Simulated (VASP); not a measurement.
# Si3N4 (P6_3/m) in VASP: further runs

The runs below take Si3N4 through electric field gradients, with PBE, r2SCAN.

Everything below comes from runs of VASP 6.6.1. Logs are shortened: lines on timing, memory, paths and dates and some standing lists are left out, and cuts for length are marked.

### Step 1. The cell of the first run

The structure is hexagonal, space group P6_3/m (No. 176). Conventional cell: a = 7.617 Å, b = 7.617 Å, c = 2.913 Å, α = 90.00°, β = 90.00°, γ = 120.00°. Within 2.3 Å of Si (site symmetry m) lie 4 N at 1.72 to 1.75 Å. Within 2.3 Å of N (site symmetry -6) lie 3 Si at 1.75 Å. N (site symmetry m) has 3 Si at 1.72 to 1.75 Å within 2.3 Å.

### Step 2. Electric field gradients, PBE

File INCAR:

```
PREC     = Accurate       # precision mode
ENCUT    = 520            # plane-wave cutoff, eV
EDIFF    = 1E-8           # SCF threshold, eV
ISMEAR   = -1             # smearing method
SIGMA    = 0.01           # smearing width, eV
LREAL    = F              # projectors in reciprocal space
LASPH    = T              # aspherical terms in the spheres
NELM     = 120            # most SCF steps
ALGO     = Normal         # electronic algorithm
ISIF     = 2              # what is computed and relaxed
LWAVE    = F              # write WAVECAR
LCHARG   = F              # write CHGCAR
GGA      = PE             # functional
LEFG     = T            
NBANDS   = 45             # bands
GGA_COMPAT= F
```

File KPOINTS:

```
Automatic mesh
0
Gamma
  4 4 9
```

File POSCAR:

```
Si3N4
1.0
    7.6170000000      0.0000000000      0.0000000000
   -3.8085000000      6.5965155006      0.0000000000
    0.0000000000      0.0000000000      2.9134000000
Si N
6 8
Direct
    0.1784000000      0.7749000000      0.2500000000
    0.4035000000      0.1784000000      0.7500000000
    0.2251000000      0.4035000000      0.2500000000
    0.8216000000      0.2251000000      0.7500000000
    0.5965000000      0.8216000000      0.2500000000
    0.7749000000      0.5965000000      0.7500000000
    0.3333333333      0.6666666667      0.2500000000
    0.6666666667      0.3333333333      0.7500000000
    0.3359000000      0.0328000000      0.2500000000
    0.3031000000      0.3359000000      0.7500000000
    0.9672000000      0.3031000000      0.2500000000
    0.6641000000      0.9672000000      0.7500000000
    0.6969000000      0.6641000000      0.2500000000
    0.0328000000      0.6969000000      0.7500000000
```

Potentials or basis: VASP PAW PBE potentials, release 64 (Si, N).

Launch:

```bash
$ cat potpaw_PBE.64/Si/POTCAR potpaw_PBE.64/N/POTCAR > POTCAR
$ mpirun -np 1 vasp_std > vasp.out
```

OUTCAR:

```text
PREC = Accurate
   ENCUT = 520
   EDIFF = 1E-8
   ISMEAR = -1
   LREAL = F
   LASPH = T
   NELM = 120
   ISIF = 2
   GGA = PE

 ion  position               nearest neighbor table
   1  0.178  0.775  0.250-   9 1.72   7 1.75  14 1.75  14 1.75   3 3.02   5 3.02   2 3.04   2 3.04
                             6 3.04   6 3.04
   2  0.404  0.178  0.750-  10 1.72   8 1.75   9 1.75   9 1.75   6 3.02   4 3.02   1 3.04   1 3.04
                             3 3.04   3 3.04
   3  0.225  0.404  0.250-  11 1.72   7 1.75  10 1.75  10 1.75   5 3.02   1 3.02   2 3.04   2 3.04
                             4 3.04   4 3.04
   4  0.822  0.225  0.750-  12 1.72   8 1.75  11 1.75  11 1.75   6 3.02   2 3.02   5 3.04   5 3.04
                             3 3.04   3 3.04
   5  0.596  0.822  0.250-  13 1.72   7 1.75  12 1.75  12 1.75   3 3.02   1 3.02   4 3.04   4 3.04
                             6 3.04   6 3.04
   6  0.775  0.596  0.750-  14 1.72   8 1.75  13 1.75  13 1.75   2 3.02   4 3.02   5 3.04   5 3.04
                             1 3.04   1 3.04
   7  0.333  0.667  0.250-   1 1.75   5 1.75   3 1.75
   8  0.667  0.333  0.750-   4 1.75   2 1.75   6 1.75
   9  0.336  0.033  0.250-   1 1.72   2 1.75   2 1.75
  10  0.303  0.336  0.750-   2 1.72   3 1.75   3 1.75
  11  0.967  0.303  0.250-   3 1.72   4 1.75   4 1.75
  12  0.664  0.967  0.750-   4 1.72   5 1.75   5 1.75
  13  0.697  0.664  0.250-   5 1.72   6 1.75   6 1.75
  14  0.033  0.697  0.750-   6 1.72   1 1.75   1 1.75

  LATTYP: Found a hexagonal cell.
 ALAT       =     7.6170000000
 C/A-ratio  =     0.3824865433

  Lattice vectors:

 A1 = (   7.6170000000,   0.0000000000,   0.0000000000)
 A2 = (  -3.8085000000,   6.5965155006,   0.0000000000)
 A3 = (   0.0000000000,   0.0000000000,   2.9134000000)

Analysis of symmetry for initial positions (statically):
=====================================================================
 Subroutine PRICEL returns:
 Original cell was already a primitive cell.

 Routine SETGRP: Setting up the symmetry group for a
 hexagonal supercell.

 Subroutine GETGRP returns: Found 12 space group operations
 (whereof  6 operations were pure point group operations)
 out of a pool of 24 trial point group operations.

The static configuration has the point symmetry S_6 .
 The point group associated with its full space group is C_6h.

Analysis of symmetry for dynamics (positions and initial velocities):
=====================================================================
 Subroutine PRICEL returns:
 Original cell was already a primitive cell.

 Routine SETGRP: Setting up the symmetry group for a
 hexagonal supercell.

 Subroutine GETGRP returns: Found 12 space group operations
 (whereof  6 operations were pure point group operations)
 out of a pool of 24 trial point group operations.

The dynamic configuration has the point symmetry S_6 .
 The point group associated with its full space group is C_6h.

 Subroutine INISYM returns: Found 12 space group operations
 (whereof  6 operations are pure point group operations),
 and found     1 'primitive' translations

----------------------------------------------------------------------------------------

                                     Primitive cell

  volume of cell :     146.3857

  direct lattice vectors                    reciprocal lattice vectors
     7.617000000  0.000000000  0.000000000     0.131285283  0.075797593  0.000000000
    -3.808500000  6.596515501  0.000000000     0.000000000  0.151595187  0.000000000
     0.000000000  0.000000000  2.913400000     0.000000000  0.000000000  0.343241573

  length of vectors
     7.617000000  7.617000000  2.913400000     0.151595187  0.151595187  0.343241573

  position of ions in fractional coordinates (direct lattice)
     0.178400000  0.774900000  0.250000000
     0.403500000  0.178400000  0.750000000
     0.225100000  0.403500000  0.250000000
     0.821600000  0.225100000  0.750000000
     0.596500000  0.821600000  0.250000000
     0.774900000  0.596500000  0.750000000
     0.333333333  0.666666667  0.250000000
     0.666666667  0.333333333  0.750000000
     0.335900000  0.032800000  0.250000000
     0.303100000  0.335900000  0.750000000
     0.967200000  0.303100000  0.250000000
     0.664100000  0.967200000  0.750000000
     0.696900000  0.664100000  0.250000000
     0.032800000  0.696900000  0.750000000

  ion indices of the primitive-cell ions
   primitive index   ion index
                 1           1
                 2           2
                 3           3
[... 94 lines left out ...]
   EFERMI_NEDOS =   21; number of points for ismear=-14 and -15
   IALGO  =     38    algorithm
   IMIX   =      4    mixing-type and parameters
     AMIX     =   0.40;   BMIX     =  1.00
     AMIX_MAG =   1.60;   BMIX_MAG =  1.00
  volume/ion in A,a.u.               =      10.46        70.56
  Fermi-wavevector in a.u.,A,eV,Ry     =   1.242516  2.348014 21.005295  1.543846
  Thomas-Fermi vector in A             =   2.376867
   LORBIT       =      0    0 simple, 1 ext, 2 COOP (PROOUT), +10 PAW based schemes
   GGA     = PE    functional components
   LHFCALC =     F    Hartree Fock is set to
   AEXX    =    0.0000 exact exchange contribution
   IVDW    =     0    specifies the selected vdW correction
   LEPSILON=     F    determine dielectric tensor
   LRPA    =     F    only Hartree local field effects (RPA)
 non-spin polarized calculation
  energy-cutoff  :      520.00
  volume of cell :      146.39
 maximum number of plane-waves:      3971
 NGX is ok and might be reduce to    60

 number of electron      63.9999993 magnetization

 Free energy of the ion-electron system (eV)
  ---------------------------------------------------
  ext. energy  EPLUGINS =         0.00000000
  ---------------------------------------------------
  free energy    TOTEN  =      -114.34313528 eV

  energy without entropy =     -114.34313528  energy(sigma->0) =     -114.34313528

 E-fermi :   7.0953     XC(G=0): -10.7839

 val. band max:        6.8422645196   @ k =   0.0000   0.0000   0.0000
 cond. band min:      10.9727890209   @ k =   0.0000   0.0000   0.0000
 fundamental gap:      4.1305245013
 Fermi energy:         7.0953475728

 k-point     1 :       0.0000    0.0000    0.0000
  band No.  band energies     occupation
      1     -11.4656      2.00000
      2     -10.0872      2.00000
      3     -10.0872      2.00000
      4      -9.3344      2.00000
      5      -9.3344      2.00000
      6      -9.1416      2.00000
[... 929 lines left out ...]
     43      14.2955      0.00000
     44      14.3961      0.00000
 [bands above 44 left out]

------------------------ aborting loop because EDIFF is reached ----------------------------------------

  FORCE on cell =-STRESS in cart. coord.  units (eV):
  Direction    XX          YY          ZZ          XY          YZ          ZX
  --------------------------------------------------------------------------------------
  -------------------------------------------------------------------------------------
  Total        4.1212633      4.1212633      3.0867336      0.0000001      0.0000000      0.0000000
  in kB       45.1068274     45.1068274     33.7840007      0.0000009      0.0000000      0.0000000
  external PRESSURE =      41.3325519 kB  Pullay stress =       0.0000000 kB

 VOLUME and BASIS-vectors are now :
 -----------------------------------------------------------------------------
  energy-cutoff  :      520.00
  volume of cell :      146.39
      direct lattice vectors                 reciprocal lattice vectors
     7.617000000  0.000000000  0.000000000     0.131285283  0.075797593  0.000000000
    -3.808500000  6.596515501  0.000000000     0.000000000  0.151595187  0.000000000
     0.000000000  0.000000000  2.913400000     0.000000000  0.000000000  0.343241573

 POSITION                                       TOTAL-FORCE (eV/Angst)
 -----------------------------------------------------------------------------------
     -1.59233      5.11164      0.72835         0.638859     -0.985426     -0.000000
      2.39402      1.17682      2.18505         1.172833      0.060555      0.000000
      0.17786      2.66169      0.72835         0.533974      1.045981     -0.000000
      5.40083      1.48488      2.18505        -0.638859      0.985426     -0.000000
      1.41448      5.41970      0.72835        -1.172833     -0.060555     -0.000000
      3.63064      3.93482      2.18505        -0.533974     -1.045981     -0.000000
     -0.00000      4.39768      0.72835        -0.000000      0.000000      0.000000
      3.80850      2.19884      2.18505        -0.000000      0.000000     -0.000000
      2.43363      0.21637      0.72835        -0.651697      0.332250     -0.000000
      1.02944      2.21577      2.18505        -0.613585     -0.398261      0.000000
      6.21281      1.99940      0.72835         0.038112     -0.730511     -0.000000
      1.37487      6.38015      2.18505         0.651697     -0.332250     -0.000000
      2.77906      4.38075      0.72835         0.613585      0.398261     -0.000000
     -2.40431      4.59711      2.18505        -0.038112      0.730511      0.000000
 -----------------------------------------------------------------------------------
    total drift:                                0.000000     -0.000000     -0.000000

  FREE ENERGIE OF THE ION-ELECTRON SYSTEM (eV)
  ---------------------------------------------------
  free  energy   TOTEN  =      -114.3431352782 eV

  energy  without entropy=     -114.3431352782  energy(sigma->0) =     -114.34313528

 Electric field gradients (V/A^2)
---------------------------------------------------------------------
 ion       V_xx      V_yy      V_zz      V_xy      V_xz      V_yz
---------------------------------------------------------------------
   1       1.862    -3.867     2.005     4.108    -0.000    -0.000
   2      -5.993     3.987     2.005     0.426    -0.000     0.000
   3       1.123    -3.128     2.005    -4.535    -0.000    -0.000
   4       1.862    -3.867     2.005     4.108     0.000     0.000
   5      -5.993     3.987     2.005     0.426     0.000    -0.000
   6       1.123    -3.128     2.005    -4.535     0.000     0.000
   7      24.525    24.526   -49.051     0.000     0.000    -0.000
   8      24.525    24.526   -49.051     0.000     0.000    -0.000
   9     -46.020    19.979    26.041     0.164     0.000     0.000
  10       3.337   -29.379    26.042   -28.661     0.000    -0.000
  11       3.621   -29.663    26.042    28.496    -0.000    -0.000
  12     -46.020    19.979    26.041     0.164    -0.000     0.000
  13       3.337   -29.379    26.042   -28.661     0.000     0.000
  14       3.621   -29.663    26.042    28.496     0.000     0.000
---------------------------------------------------------------------

 Electric field gradients after diagonalization (V/A^2)
 (convention: |V_zz| > |V_xx| > |V_yy|)
----------------------------------------------------------------------
 ion       V_xx      V_yy      V_zz     asymmetry (V_yy - V_xx)/ V_zz
----------------------------------------------------------------------
   1       4.005     2.005    -6.011       0.333
   2       4.005     2.005    -6.011       0.333
   3       4.006     2.005    -6.011       0.333
   4       4.005     2.005    -6.011       0.333
   5       4.005     2.005    -6.011       0.333
   6       4.006     2.005    -6.011       0.333
   7      24.526    24.525   -49.051       0.000
   8      24.526    24.525   -49.051       0.000
   9      26.041    19.979   -46.021       0.132
  10      26.042    19.979   -46.021       0.132
  11      26.042    19.979   -46.021       0.132
  12      26.041    19.979   -46.021       0.132
  13      26.042    19.979   -46.021       0.132
  14      26.042    19.979   -46.021       0.132
----------------------------------------------------------------------

           NMR quadrupolar parameters

 Cq : quadrupolar parameter    Cq=e*Q*V_zz/h
 eta: asymmetry parameters     (V_yy - V_xx)/ V_zz
 Q  : nuclear electric quadrupole moment in mb (millibarn)
----------------------------------------------------------------------
 ion       Cq(MHz)       eta       Q (mb)
----------------------------------------------------------------------
   1      -0.015       0.333       1.000
   2      -0.015       0.333       1.000
   3      -0.015       0.333       1.000
   4      -0.015       0.333       1.000
   5      -0.015       0.333       1.000
   6      -0.015       0.333       1.000
   7      -0.119       0.000       1.000
   8      -0.119       0.000       1.000
   9      -0.111       0.132       1.000
  10      -0.111       0.132       1.000
  11      -0.111       0.132       1.000
  12      -0.111       0.132       1.000
  13      -0.111       0.132       1.000
  14      -0.111       0.132       1.000
----------------------------------------------------------------------
```

Wall time 6.1 min (1 thread of Oxide Virtual Turin-like, shared host); peak memory 0.27 GiB.

Results:

| Property | Result |
| --- | --- |
| Free energy | -114.3431 eV |
| Pressure | 4.1 GPa |
| Largest force | 1.174 eV/Å |
| Band gap on the k mesh | 4.13 eV |
| Largest electric field gradient by atom | Si -6.0; N -49.1, -46.0 (each value once) V/Å² |

Forces in eV/Å, atoms in the order of the input:
```
Si   0.639 -0.985  0.000
Si   1.173  0.061  0.000
Si   0.534  1.046  0.000
Si  -0.639  0.985  0.000
Si  -1.173 -0.061  0.000
Si  -0.534 -1.046  0.000
N    0.000  0.000  0.000
N    0.000  0.000  0.000
N   -0.652  0.332  0.000
N   -0.614 -0.398  0.000
N    0.038 -0.731  0.000
N    0.652 -0.332  0.000
N    0.614  0.398  0.000
N   -0.038  0.731  0.000
```

Electric field gradients, principal values (V/Å²):
```csv
atom,least,middle,greatest (by size)
1 Si,2.005,4.005,-6.011
2 Si,2.005,4.005,-6.011
3 Si,2.005,4.006,-6.011
4 Si,2.005,4.005,-6.011
5 Si,2.005,4.005,-6.011
6 Si,2.005,4.006,-6.011
7 N,24.525,24.526,-49.051
8 N,24.525,24.526,-49.051
9 N,19.979,26.041,-46.021
10 N,19.979,26.042,-46.021
11 N,19.979,26.042,-46.021
12 N,19.979,26.041,-46.021
13 N,19.979,26.042,-46.021
14 N,19.979,26.042,-46.021
```

Caveat: the cell stands under pressure; without QUAD_EFG the Cq values of the log hold for a quadrupole moment of 1 mb, not for the nuclei; forces of over 1 eV/Å act on the atoms, so gaps and moduli don't describe the material at rest. A k mesh can miss the band edges.

[end of part 1 of 2]
